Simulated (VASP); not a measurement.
CeMg5: single point with LDA

Crystal: CeMg5.

```
Ce Mg
1.0
     5.49316    0.00000    0.00000
    -2.74658    4.75722    0.00000
     0.00000    0.00000    4.27902
Ce Mg
1 5
Direct
  0.00000 0.00000 0.00000
  0.33330 0.66670 0.00000
  0.66660 0.33330 0.00000
  0.50000 0.00000 0.50000
  0.50000 0.50000 0.50000
  0.00000 0.50000 0.50000
```

- Program: VASP 6.6.1
- Task: single point
- Functional: LDA
- Potentials or basis: VASP PAW LDA potentials, release 64 (Ce, Mg)
- Cutoff: 520 eV
- k mesh: 5 × 5 × 6
- Occupations: fermi-dirac, width 0.0172 eV
- Spin: no spin polarisation
- Dipole correction: no
- k mesh for the DOS: 8 × 8 × 9
- Occupations for the DOS: tetrahedron
- Further INCAR settings: ALGO = Normal; EDIFF = 1e-06

- Valence electrons inside the program's atomic spheres: Ce 9.70; Mg 0.51, 0.50 (each value once)

Levels at points of the mesh, in eV from the Fermi level:
```tsv
k point	band 9	band 10	band 11	band 12	band 13	band 14
(0.00, 0.00, 0.00)	-1.03	-0.45	0.00	0.00	0.21	0.21
(0.50, 0.00, 0.00)	-0.48	0.03	0.07	0.07	0.09	0.15
(0.00, 0.50, 0.00)	-0.48	0.03	0.07	0.07	0.09	0.15
```

Run time: 8.5 min on 1 thread of Intel(R) Xeon(R) Processor (Emerald Rapids), on a shared host, peak memory 0.36 GiB.

Caveat: spin-orbit coupling is left out, which moves the levels of the heavy elements; semilocal functionals describe open f shells poorly, which spoils levels, moments and volumes. Spin polarisation is off, so any magnetic state and its effect on volume and gap are missing.
